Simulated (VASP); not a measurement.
# Mg3Si2N (P4/mmm) in VASP: notebook

Runs on Mg3Si2N. Level: PBE. Tasks: single point.

Everything below comes from runs of VASP 6.6.1. Logs are shortened: lines on timing, memory, paths and dates and some standing lists are left out, and cuts for length are marked.

## 1. The cell of the first run

The structure is tetragonal, space group P4/mmm (No. 123). Conventional cell: a = 3.158 Å, b = 3.158 Å, c = 10.556 Å, α = 90.00°, β = 90.00°, γ = 90.00°. Mg (site symmetry 4/mmm) has 8 Si at 2.75 Å and 6 Mg at 3.01 to 3.16 Å within 3.6 Å. Mg (site symmetry 4mm) has 4 Si at 2.64 Å and 5 Mg at 3.01 to 3.16 Å and 4 N at 3.18 Å within 3.5 Å. Within 3.5 Å of Si (site symmetry 4mm) lie 8 Mg at 2.64 to 2.75 Å and 5 Si at 3.16 to 3.22 Å. Within 4.2 Å of N (site symmetry 4/mmm) lie 4 N at 3.16 Å and 8 Mg at 3.18 Å and 2 Si at 3.67 Å.

The cell was generated, and may not be a known phase.

## 2. Single point, PBE

Contents of INCAR:

```
PREC = Accurate
ENCUT = 520
EDIFF = 1E-6
ISMEAR = 0
SIGMA = 0.1
LREAL = False
LASPH = True
NELM = 60
ALGO = Normal
ISIF = 2
LWAVE = False
LCHARG = True
GGA = PE
LELF = True
LVHAR = True
NBANDS = 18
```

Contents of KPOINTS:

```
Automatic mesh
0
Gamma
  6 6 2
```

Contents of POSCAR:

```
Mg3Si2N
1.0
    3.1579732400      0.0000000000      0.0000000000
    0.0000000000      3.1579732400      0.0000000000
    0.0000000000      0.0000000000     10.5564967100
Mg Si N
3 2 1
Direct
    0.0000000000      0.0000000000      0.0000000000
    0.0000000000      0.0000000000      0.7145522800
    0.0000000000      0.0000000000      0.2854477200
    0.5000000000      0.5000000000      0.8473602500
    0.5000000000      0.5000000000      0.1526397500
    0.5000000000      0.5000000000      0.5000000000
```

Potentials or basis: VASP PAW PBE potentials, release 64 (Mg, Si, N).

The run is started by

```console
> cat potpaw_PBE.64/Mg/POTCAR potpaw_PBE.64/Si/POTCAR potpaw_PBE.64/N/POTCAR > POTCAR
> mpirun -np 1 vasp_std > vasp.out
```

OUTCAR:

```text
PREC = Accurate
   ENCUT = 520
   EDIFF = 1E-6
   ISMEAR = 0
   LREAL = False
   LASPH = True
   NELM = 60
   ISIF = 2
   GGA = PE

 ion  position               nearest neighbor table
   1  0.000  0.000  0.000-   4 2.75   5 2.75   4 2.75   5 2.75   4 2.75   5 2.75   4 2.75   5 2.75
                             2 3.01   3 3.01
   2  0.000  0.000  0.715-   4 2.64   4 2.64   4 2.64   4 2.64   1 3.01
   3  0.000  0.000  0.285-   5 2.64   5 2.64   5 2.64   5 2.64   1 3.01
   4  0.500  0.500  0.847-   2 2.64   2 2.64   2 2.64   2 2.64   1 2.75   1 2.75   1 2.75   1 2.75

   5  0.500  0.500  0.153-   3 2.64   3 2.64   3 2.64   3 2.64   1 2.75   1 2.75   1 2.75   1 2.75

   6  0.500  0.500  0.500-

  LATTYP: Found a simple tetragonal cell.
 ALAT       =     3.1579732400
 C/A-ratio  =     3.3428075249

  Lattice vectors:

 A1 = (   3.1579732400,   0.0000000000,   0.0000000000)
 A2 = (   0.0000000000,   3.1579732400,   0.0000000000)
 A3 = (   0.0000000000,   0.0000000000,  10.5564967100)

Analysis of symmetry for initial positions (statically):
=====================================================================
 Subroutine PRICEL returns:
 Original cell was already a primitive cell.

 Routine SETGRP: Setting up the symmetry group for a
 simple tetragonal supercell.

 Subroutine GETGRP returns: Found 16 space group operations
 (whereof 16 operations were pure point group operations)
 out of a pool of 16 trial point group operations.

The static configuration has the point symmetry D_4h.

Analysis of symmetry for dynamics (positions and initial velocities):
=====================================================================
 Subroutine PRICEL returns:
 Original cell was already a primitive cell.

 Routine SETGRP: Setting up the symmetry group for a
 simple tetragonal supercell.

 Subroutine GETGRP returns: Found 16 space group operations
 (whereof 16 operations were pure point group operations)
 out of a pool of 16 trial point group operations.

The dynamic configuration has the point symmetry D_4h.

 Subroutine INISYM returns: Found 16 space group operations
 (whereof 16 operations are pure point group operations),
 and found     1 'primitive' translations

----------------------------------------------------------------------------------------

                                     Primitive cell

  volume of cell :     105.2778

  direct lattice vectors                    reciprocal lattice vectors
     3.157973240  0.000000000  0.000000000     0.316658795  0.000000000  0.000000000
     0.000000000  3.157973240  0.000000000     0.000000000  0.316658795  0.000000000
     0.000000000  0.000000000 10.556496710     0.000000000  0.000000000  0.094728396

  length of vectors
     3.157973240  3.157973240 10.556496710     0.316658795  0.316658795  0.094728396

  position of ions in fractional coordinates (direct lattice)
     0.000000000  0.000000000  0.000000000
     0.000000000  0.000000000  0.714552280
     0.000000000  0.000000000  0.285447720
     0.500000000  0.500000000  0.847360250
     0.500000000  0.500000000  0.152639750
     0.500000000  0.500000000  0.500000000

  ion indices of the primitive-cell ions
   primitive index   ion index
                 1           1
                 2           2
                 3           3
                 4           4
                 5           5
                 6           6

----------------------------------------------------------------------------------------

 KPOINTS: Automatic mesh

Automatic generation of k-mesh.
 Grid dimensions read from file:
 generate k-points for:    6    6    2

 Generating k-lattice:

  Cartesian coordinates                     Fractional coordinates (reciprocal lattice)
     0.052776466  0.000000000  0.000000000     0.166666667  0.000000000  0.000000000
     0.000000000  0.052776466  0.000000000     0.000000000  0.166666667  0.000000000
     0.000000000  0.000000000  0.047364198     0.000000000  0.000000000  0.500000000

  Length of vectors
     0.052776466  0.052776466  0.047364198

  Shift w.r.t. Gamma in fractional coordinates (k-lattice)
     0.000000000  0.000000000  0.000000000

 Subroutine IBZKPT returns following result:
 ===========================================

 Found     20 irreducible k-points:

 Following reciprocal coordinates:
            Coordinates               Weight
  0.000000  0.000000  0.000000      1.000000
  0.166667  0.000000  0.000000      4.000000
  0.333333  0.000000  0.000000      4.000000
  0.500000  0.000000  0.000000      2.000000
  0.166667  0.166667  0.000000      4.000000
  0.333333  0.166667  0.000000      8.000000
[... 12 lines left out ...]
  0.500000  0.333333  0.500000      4.000000
  0.500000  0.500000  0.500000      1.000000
   k-points           NKPTS =     20   k-points in BZ     NKDIM =     20   number of bands    NBANDS=     18
   number of dos      NEDOS =    301   number of ions     NIONS =      6
   total plane-waves  NPLWV =  46080
   dimension x,y,z NGX =    24 NGY =   24 NGZ =   80
   dimension x,y,z NGXF=    48 NGYF=   48 NGZF=  160
   ions per type =               3   2   1
   NGX,Y,Z   is equivalent  to a cutoff of  12.63, 12.63, 12.60 a.u.
   NGXF,Y,Z  is equivalent  to a cutoff of  25.27, 25.27, 25.20 a.u.
 SYSTEM =  unknown system
   PREC   = accura    normal or accurate (medium, high low for compatibility)
   ISTART =      0    job   : 0-new  1-cont  2-samecut
   ICHARG =      2    charge: 1-file 2-atom 10-const
   ISPIN  =      1    spin polarized calculation?
   LNONCOLLINEAR =      F non collinear calculations
   LSORBIT =      F    spin-orbit coupling
   LASPH  =      T    aspherical Exc in radial PAW
   ENCUT  =  520.0 eV  38.22 Ry    6.18 a.u.   5.87  5.87 19.63*2*pi/ulx,y,z
   NELM   =     60;   NELMIN=  2; NELMDL= -5     # of ELM steps
   EDIFF  = 0.1E-05   stopping-criterion for ELM
   LREAL  =      F    real-space projection
   EDIFFG = 0.1E-04   stopping-criterion for IOM
   NSW    =      0    number of steps for IOM
   IBRION =     -1    ionic relax: 0-MD 1-quasi-New 2-CG
   NFREE  =      0    steps in history (QN), initial steepest desc. (CG)
   ISIF   =      2    stress and relaxation
   ISYM   =      2    0-nonsym 1-usesym 2-fastsym
   POTIM  = 0.5000    time-step for ionic-motion
   TEBEG  =    0.0;   TEEND  =   0.0 temperature during run
   PSTRESS=    0.0 pullay stress
   NELECT =      19.0000    total number of electrons
   NUPDOWN=      -1.0000    fix difference up-down
   EMIN   =  10.00;   EMAX   =-10.00  energy-range for DOS
   EFERMI =   0.00;   METHOD = LEGACY
   ISMEAR =     0;   SIGMA  =   0.10  broadening in eV -4-tet -1-fermi 0-gaus
   EFERMI_NEDOS =   21; number of points for ismear=-14 and -15
   IALGO  =     38    algorithm
   IMIX   =      4    mixing-type and parameters
     AMIX     =   0.40;   BMIX     =  1.00
     AMIX_MAG =   1.60;   BMIX_MAG =  1.00
  volume/ion in A,a.u.               =      17.55       118.41
  Fermi-wavevector in a.u.,A,eV,Ry     =   0.925153  1.748287 11.645349  0.855909
  Thomas-Fermi vector in A             =   2.050977
   LORBIT       =      0    0 simple, 1 ext, 2 COOP (PROOUT), +10 PAW based schemes
   GGA     = PE    functional components
   LHFCALC =     F    Hartree Fock is set to
   AEXX    =    0.0000 exact exchange contribution
   IVDW    =     0    specifies the selected vdW correction
   LEPSILON=     F    determine dielectric tensor
   LRPA    =     F    only Hartree local field effects (RPA)
 non-spin polarized calculation
 Gauss-broadening in eV      SIGMA  =   0.10
  energy-cutoff  :      520.00
  volume of cell :      105.28
 maximum number of plane-waves:      2880
 NGX is ok and might be reduce to    24

 number of electron      18.9999999 magnetization

 Free energy of the ion-electron system (eV)
  ---------------------------------------------------
  ext. energy  EPLUGINS =         0.00000000
  ---------------------------------------------------
  free energy    TOTEN  =       -18.25787997 eV

  energy without entropy =      -18.23220342  energy(sigma->0) =      -18.24504169

 E-fermi :   4.2241     XC(G=0):  -9.4136

 val. band max:        4.2200238893   @ k =   0.1667   0.1667   0.0000
 cond. band min:       4.2337262275   @ k =   0.1667   0.1667   0.0000
 fundamental gap:      0.0137023382
 Fermi energy:         4.2241150742

 k-point     1 :       0.0000    0.0000    0.0000
  band No.  band energies     occupation
      1      -8.0123      2.00000
      2      -7.0258      2.00000
      3      -5.9582      2.00000
      4      -1.4083      2.00000
      5       0.5819      2.00000
      6       3.8692      2.00000
[... 10 lines left out ...]
     17       9.4547      0.00000
     18      10.8181      0.00000

 k-point     2 :       0.1667    0.0000    0.0000
  band No.  band energies     occupation
      1      -7.8861      2.00000
      2      -6.6505      2.00000
      3      -5.5788      2.00000
      4      -1.0458      2.00000
      5       0.9232      2.00000
      6       2.9326      2.00000
[... 10 lines left out ...]
     17      10.0861      0.00000
     18      11.1141      0.00000

 k-point     3 :       0.3333    0.0000    0.0000
  band No.  band energies     occupation
      1      -7.6221      2.00000
      2      -5.5598      2.00000
      3      -4.4903      2.00000
      4      -0.3591      2.00000
      5      -0.0001      2.00000
      6       0.6515      2.00000
[... 10 lines left out ...]
     17      10.7285      0.00000
     18      11.5503      0.00000

 k-point     4 :       0.5000    0.0000    0.0000
  band No.  band energies     occupation
      1      -7.4815      2.00000
      2      -4.4303      2.00000
      3      -3.3674      2.00000
      4      -2.2072      2.00000
      5      -1.1948      2.00000
      6       0.9778      2.00000
[... 10 lines left out ...]
     17      11.4366      0.00000
     18      11.4827      0.00000

 k-point     5 :       0.1667    0.1667    0.0000
  band No.  band energies     occupation
      1      -7.7683      2.00000
      2      -6.2730      2.00000
      3      -5.2001      2.00000
      4      -0.6869      2.00000
      5       1.2563      2.00000
      6       3.0414      2.00000
[... 10 lines left out ...]
     17      10.9519      0.00000
     18      11.4432      0.00000

 k-point     6 :       0.3333    0.1667    0.0000
  band No.  band energies     occupation
      1      -7.5194      2.00000
      2      -5.1829      2.00000
      3      -4.1131      2.00000
      4      -0.0058      2.00000
      5       0.3497      2.00000
      6       0.9957      2.00000
[... 223 lines left out ...]
 k-point    17 :       0.5000    0.1667    0.5000
  band No.  band energies     occupation
      1      -7.3860      2.00000
      2      -4.0723      2.00000
      3      -2.9556      2.00000
      4      -1.8320      2.00000
      5      -0.8691      2.00000
      6       1.0724      2.00000
[... 10 lines left out ...]
     17       9.0718      0.00000
     18       9.9662      0.00000

 k-point    18 :       0.3333    0.3333    0.5000
  band No.  band energies     occupation
      1      -7.3006      2.00000
      2      -4.1124      2.00000
      3      -2.9998      2.00000
      4       0.8405      2.00000
      5       1.0580      2.00000
      6       1.3179      2.00000
[... 10 lines left out ...]
     17       8.9217      0.00000
     18       9.2268      0.00000

 k-point    19 :       0.5000    0.3333    0.5000
  band No.  band energies     occupation
      1      -7.1838      2.00000
      2      -2.9924      2.00000
      3      -1.8515      2.00000
      4      -0.8137      2.00000
      5       0.1010      2.00000
      6       1.8786      2.00000
[... 10 lines left out ...]
     17       7.6909      0.00000
     18       9.9923      0.00000

 k-point    20 :       0.5000    0.5000    0.5000
  band No.  band energies     occupation
      1      -7.0758      2.00000
      2      -1.8364      2.00000
      3      -0.5829      2.00000
      4       0.0963      2.00000
      5       0.0963      2.00000
      6       0.9530      2.00000
[... 10 lines left out ...]
     17       8.5517      0.00000
     18       8.5517      0.00000

------------------------ aborting loop because EDIFF is reached ----------------------------------------

  FORCE on cell =-STRESS in cart. coord.  units (eV):
  Direction    XX          YY          ZZ          XY          YZ          ZX
  --------------------------------------------------------------------------------------
  -------------------------------------------------------------------------------------
  Total        1.9683017      1.9683017      0.0676758      0.0000000      0.0000000     -0.0000000
  in kB       29.9547397     29.9547397      1.0299295      0.0000000      0.0000000     -0.0000000
  external PRESSURE =      20.3131363 kB  Pullay stress =       0.0000000 kB

 VOLUME and BASIS-vectors are now :
 -----------------------------------------------------------------------------
  energy-cutoff  :      520.00
  volume of cell :      105.28
      direct lattice vectors                 reciprocal lattice vectors
     3.157973240  0.000000000  0.000000000     0.316658795  0.000000000  0.000000000
     0.000000000  3.157973240  0.000000000     0.000000000  0.316658795  0.000000000
     0.000000000  0.000000000 10.556496710     0.000000000  0.000000000  0.094728396

 POSITION                                       TOTAL-FORCE (eV/Angst)
 -----------------------------------------------------------------------------------
      0.00000      0.00000      0.00000         0.000000      0.000000      0.000000
      0.00000      0.00000      7.54317        -0.000000      0.000000     -2.897737
      0.00000      0.00000      3.01333         0.000000      0.000000      2.897737
      1.57899      1.57899      8.94516         0.000000     -0.000000      0.385749
      1.57899      1.57899      1.61134         0.000000      0.000000     -0.385749
      1.57899      1.57899      5.27825         0.000000      0.000000      0.000000
 -----------------------------------------------------------------------------------
    total drift:                                0.000000     -0.000000      0.000000

  FREE ENERGIE OF THE ION-ELECTRON SYSTEM (eV)
  ---------------------------------------------------
  free  energy   TOTEN  =       -18.2578799732 eV

  energy  without entropy=      -18.2322034156  energy(sigma->0) =      -18.24504169
```

Wall time 22 s (1 thread of AMD EPYC 9R45 (Zen 5), shared host); peak memory 0.18 GiB.

What came out:

```yaml
Free_energy: -18.2579 eV
Pressure: 2.0 GPa
Largest_force: 2.898 eV/Å
Band_gap_on_the_k_mesh: zero (an odd number of electrons rules out a gap without spin polarisation)
```

Forces on the atoms (eV/Å):
```
Mg   0.000  0.000  0.000
Mg   0.000  0.000 -2.898
Mg   0.000  0.000  2.898
Si   0.000  0.000  0.386
Si   0.000  0.000 -0.386
N    0.000  0.000  0.000
```

Levels at points of the mesh, in eV from the Fermi level:
| k point | band 5 | band 6 | band 7 | band 8 | band 9 | band 10 | band 11 | band 12 | band 13 | band 14 |
| --- | --- | --- | --- | --- | --- | --- | --- | --- | --- | --- |
| (0.00, 0.00, 0.00) | -3.64 | -0.35 | 0.50 | 0.50 | 1.15 | 1.78 | 1.78 | 2.48 | 2.48 | 3.60 |
| (0.50, 0.00, 0.00) | -5.42 | -3.25 | -2.41 | -1.63 | -0.02 | 0.75 | 0.78 | 1.54 | 3.51 | 4.31 |
| (0.50, 0.50, 0.00) | -4.14 | -3.24 | -3.24 | -1.31 | -1.31 | -1.00 | -0.99 | -0.43 | -0.06 | 1.73 |
| (0.00, 0.00, 0.50) | -2.78 | -1.74 | 0.50 | 0.50 | 1.77 | 1.77 | 2.49 | 2.49 | 3.07 | 3.15 |
| (0.50, 0.00, 0.50) | -5.44 | -3.48 | -2.24 | -0.61 | -0.55 | -0.32 | 0.75 | 2.40 | 3.51 | 4.32 |
| (0.50, 0.50, 0.50) | -4.13 | -3.27 | -3.27 | -1.42 | -1.25 | -1.25 | -0.98 | -0.07 | 0.24 | 1.51 |

Caveat: an odd number of electrons without spin polarisation forces a metal; a magnetic or distorted state may lie lower.

## 3. Single point, PBE

This run uses another cell than the first one, of 14.66 Å³/atom.

Contents of INCAR:

```
ALGO = Normal
EDIFF = 1E-6
ENCUT = 520
GGA = PE
ISIF = 2
ISMEAR = 0
LASPH = T
LCHARG = T
LELF = T
LREAL = F
LVHAR = T
LWAVE = F
NBANDS = 18
NELM = 80
PREC = Accurate
SIGMA = 0.1
```

Contents of KPOINTS:

```
k-points
0
Gamma
  14 14 4
```

Contents of POSCAR:

```
Mg3Si2N
1.0
    2.8147849757      0.0000000000      0.0000000000
    0.0000000000      2.8147849757      0.0000000000
    0.0000000000      0.0000000000     11.1046908040
Mg Si N
3 2 1
Direct
    0.0000000000      0.0000000000      0.0000000000
    0.0000000000      0.0000000000      0.6105383322
    0.0000000000      0.0000000000      0.3894616678
    0.5000000000      0.5000000000      0.8132009578
    0.5000000000      0.5000000000      0.1867990422
    0.5000000000      0.5000000000      0.5000000000
```

Potentials or basis: VASP PAW PBE potentials, release 64 (Mg, Si, N).

The run is started by

```console
> cat potpaw_PBE.64/Mg/POTCAR potpaw_PBE.64/Si/POTCAR potpaw_PBE.64/N/POTCAR > POTCAR
> mpirun -np 1 vasp_std > vasp.out
```

It took 1.7 min on 1 thread of AMD EPYC 9R45 (Zen 5), shared host; peak memory 0.3 GiB.

Results (log left out):

```yaml
Free_energy: -23.3035 eV
Pressure: -0.2 GPa
Largest_force: 0.008 eV/Å
Band_gap_on_the_k_mesh: zero (an odd number of electrons rules out a gap without spin polarisation)
```

Forces on the atoms (eV/Å):
```
Mg   0.000  0.000  0.000
Mg   0.000  0.000 -0.008
Mg   0.000  0.000  0.008
Si   0.000  0.000 -0.002
Si   0.000  0.000  0.002
N    0.000  0.000  0.000
```

Stress tensor (GPa, compression positive):
```
-0.20  0.00  0.00
 0.00 -0.20  0.00
 0.00  0.00 -0.31
```

Levels at points of the mesh, in eV from the Fermi level:
| k point | band 7 | band 8 | band 9 | band 10 | band 11 | band 12 | band 13 | band 14 |
| --- | --- | --- | --- | --- | --- | --- | --- | --- |
| (0.00, 0.00, 0.00) | -0.24 | -0.21 | -0.21 | 4.81 | 5.00 | 5.31 | 5.31 | 5.53 |
| (0.50, 0.00, 0.00) | -3.31 | -2.91 | -0.47 | -0.03 | 0.40 | 0.69 | 3.36 | 5.24 |
| (0.50, 0.50, 0.00) | -2.69 | -2.39 | -2.39 | -1.51 | 0.54 | 0.84 | 1.31 | 2.39 |
| (0.00, 0.00, 0.50) | -0.21 | -0.21 | 1.50 | 2.63 | 5.30 | 5.30 | 5.55 | 5.55 |
| (0.50, 0.00, 0.50) | -3.88 | -1.56 | -1.18 | -0.88 | 0.40 | 1.53 | 3.69 | 4.49 |
| (0.50, 0.50, 0.50) | -2.77 | -2.30 | -2.30 | -1.82 | 0.89 | 1.12 | 1.24 | 2.09 |

Caveat: an odd number of electrons without spin polarisation forces a metal; a magnetic or distorted state may lie lower.

The gap in the log of VASP goes by the Fermi energy; the results here count the filled bands.